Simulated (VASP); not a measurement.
The system is Ge2Sb2Te5.

```
Te Sb Ge
1.0
     6.83914   -3.06601    0.00000
     6.83914    3.06601    0.00000
    -6.83098    0.00000    6.84761
Te Sb Ge
5 2 2
Direct
  0.59470 0.59470 0.38643
  0.79529 0.79529 0.19611
  0.00832 0.00832 0.00643
  0.20652 0.20652 0.80980
  0.39996 0.39996 0.59712
  0.90171 0.90171 0.58787
  0.11187 0.11187 0.41735
  0.28429 0.28429 0.18783
  0.49734 0.49734 0.01104
```

```yaml
Program: VASP 6.6.1
Task: relaxation of cell and atoms
Functional: PBE
Potentials_or_basis: VASP PAW PBE potentials, release 64 (Te, Sb, Ge_d)
Cutoff: 600 eV
k_mesh: 5 × 5 × 4
Occupations: fermi-dirac, width 0.05 eV
Spin: no spin polarisation
```

At the start: pressure -0.1 GPa; volume 31.91 Å³/atom.

**Question.** Where does the relaxation end?

**Answer.** Over 50 steps the energy falls by 5.5 meV/atom and the volume is 32.19 Å³/atom (+0.9 %); space group Cm (No. 8, to 0.1 Å) before and after.

Step by step:
| step | energy change (eV) | largest force (eV/Å) | pressure (GPa) | volume (Å³) |
| --- | --- | --- | --- | --- |
| 1 | 0.0000 | 0.1868 | -0.09 | 287.17 |
| 3 | -0.0073 | 0.1415 | 0.15 | 285.57 |
| 5 | -0.0197 | 0.0973 | 0.07 | 286.51 |
| 7 | -0.0232 | 0.1457 | 0.00 | 287.30 |
| 9 | -0.0323 | 0.1525 | -0.05 | 287.98 |
| 11 | -0.0387 | 0.0599 | 0.01 | 287.73 |
| 13 | -0.0397 | 0.0493 | 0.00 | 287.76 |
| 15 | -0.0412 | 0.0488 | 0.02 | 287.79 |
| 17 | -0.0424 | 0.0420 | -0.03 | 288.23 |
| 19 | -0.0433 | 0.0485 | 0.01 | 288.37 |
| 21 | -0.0435 | 0.0523 | 0.18 | 287.72 |
| 23 | -0.0444 | 0.0377 | 0.05 | 288.41 |
| 25 | -0.0449 | 0.0443 | -0.03 | 289.23 |
| 27 | -0.0456 | 0.0342 | -0.04 | 289.47 |
| 29 | -0.0461 | 0.0306 | 0.08 | 289.03 |
| 31 | -0.0468 | 0.0329 | -0.03 | 289.80 |
| 33 | -0.0472 | 0.0355 | 0.02 | 289.69 |
| 35 | -0.0478 | 0.0364 | 0.02 | 289.75 |
| 37 | -0.0477 | 0.0528 | 0.10 | 289.99 |
| 39 | -0.0488 | 0.0385 | -0.05 | 290.38 |
| 41 | -0.0488 | 0.0384 | -0.03 | 290.37 |
| 43 | -0.0493 | 0.0236 | 0.03 | 290.01 |
| 45 | -0.0495 | 0.0172 | -0.03 | 290.20 |
| 47 | -0.0497 | 0.0125 | 0.01 | 289.83 |
| 49 | -0.0497 | 0.0105 | -0.01 | 289.86 |
| 50 | -0.0498 | 0.0089 | 0.01 | 289.74 |

Final structure:
```cif
data_structure
_symmetry_space_group_name_H-M 'P 1'
_symmetry_Int_Tables_number 1
_cell_length_a 7.5747
_cell_length_b 7.5747
_cell_length_c 9.8217
_cell_angle_alpha 131.083
_cell_angle_beta 131.083
_cell_angle_gamma 47.655
_cell_volume 289.74
loop_
_atom_site_label
_atom_site_type_symbol
_atom_site_fract_x
_atom_site_fract_y
_atom_site_fract_z
_atom_site_occupancy
Te1 Te 0.59939 0.59939 0.38408 1
Te2 Te 0.80145 0.80145 0.19652 1
Te3 Te 0.00524 0.00524 0.99892 1
Te4 Te 0.21405 0.21405 0.81032 1
Te5 Te 0.40546 0.40546 0.59564 1
Sb1 Sb 0.89163 0.89163 0.57728 1
Sb2 Sb 0.11139 0.11139 0.43030 1
Ge1 Ge 0.27907 0.27907 0.20085 1
Ge2 Ge 0.49232 0.49232 0.00608 1
```

The PBE cell relaxation behind this (9 atoms in its input) took 90 min on 2 MPI ranks of Intel Xeon 6975P-C (Granite Rapids). Command: `mpirun -np 2 vasp_std > vasp.out`. The host was shared, so the time is rough.
